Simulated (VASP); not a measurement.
Here is a VASP 6.6.1 calculation.

Contents of INCAR:

```
SYSTEM = Si4C3
PREC = Accurate ; ENCUT = 520
EDIFF = 1E-6 ; ISMEAR = 0
SIGMA = 0.1 ; LREAL = .FALSE.
LASPH = .TRUE. ; NELM = 100
ALGO = Normal ; ISIF = 2
LWAVE = .FALSE. ; LCHARG = .FALSE.
GGA = PE ; NBANDS = 41
```

The input KPOINTS:

```
regular mesh
0
G
  12 12 2
  0 0 0
```

POSCAR

```
Si4C3
1.0
    3.0120408178      0.0000000000      0.0000000000
   -1.5060204089      2.6085038654      0.0000000000
    0.0000000000      0.0000000000     18.5723398996
Si C
8 6
Direct
    0.6666666667      0.3333333333      0.2665146142
    0.3333333333      0.6666666667      0.1339238026
    0.0000000000      0.0000000000      1.0018459470
    0.3333333333      0.6666666667      0.7977930142
    0.6666666667      0.3333333333      0.6645341332
    0.0000000000      0.0000000000      0.3990355808
    0.3333333333      0.6666666667      0.5315075456
    0.3333333333      0.6666666667      0.9208084687
    0.3333333333      0.6666666667      0.2330792859
    0.0000000000      0.0000000000      0.1008995112
    0.6666666667      0.3333333333      0.7648153518
    0.3333333333      0.6666666667      0.6312369508
    0.6666666667      0.3333333333      0.3657900322
    0.0000000000      0.0000000000      0.4985157623
```

Potentials or basis: VASP PAW PBE potentials, release 64 (Si, C).

Run with:

```sh
$ cat potpaw_PBE.64/Si/POTCAR potpaw_PBE.64/C/POTCAR > POTCAR
$ mpirun -np 1 vasp_std > vasp.out
```

Question: Estimate the largest force.

Answer: 0.010 eV/Å.

Question: What does it give for the pressure?

Answer: 19.2 GPa.

Question: Predict the band gap on the k mesh.

Answer: Zero (bands 28 and 29 overlap by 4.09 eV).

Forces in eV/Å, atoms in the order of the input:
```
Si   0.000  0.000 -0.008
Si   0.000  0.000 -0.009
Si   0.000  0.000 -0.008
Si   0.000  0.000  0.003
Si   0.000  0.000  0.004
Si   0.000  0.000 -0.004
Si   0.000  0.000  0.001
Si   0.000  0.000  0.010
C    0.000  0.000  0.009
C    0.000  0.000 -0.002
C    0.000  0.000 -0.006
C    0.000  0.000  0.000
C    0.000  0.000  0.007
C    0.000  0.000  0.003
```

Caveat: the cell stands under pressure.

The PBE single point behind this (14 atoms in its input) took 3.6 min of wall time on one MPI rank of Intel Xeon Platinum 8259CL (Skylake/Cascade Lake). The host was shared with other jobs, which can slow a run.
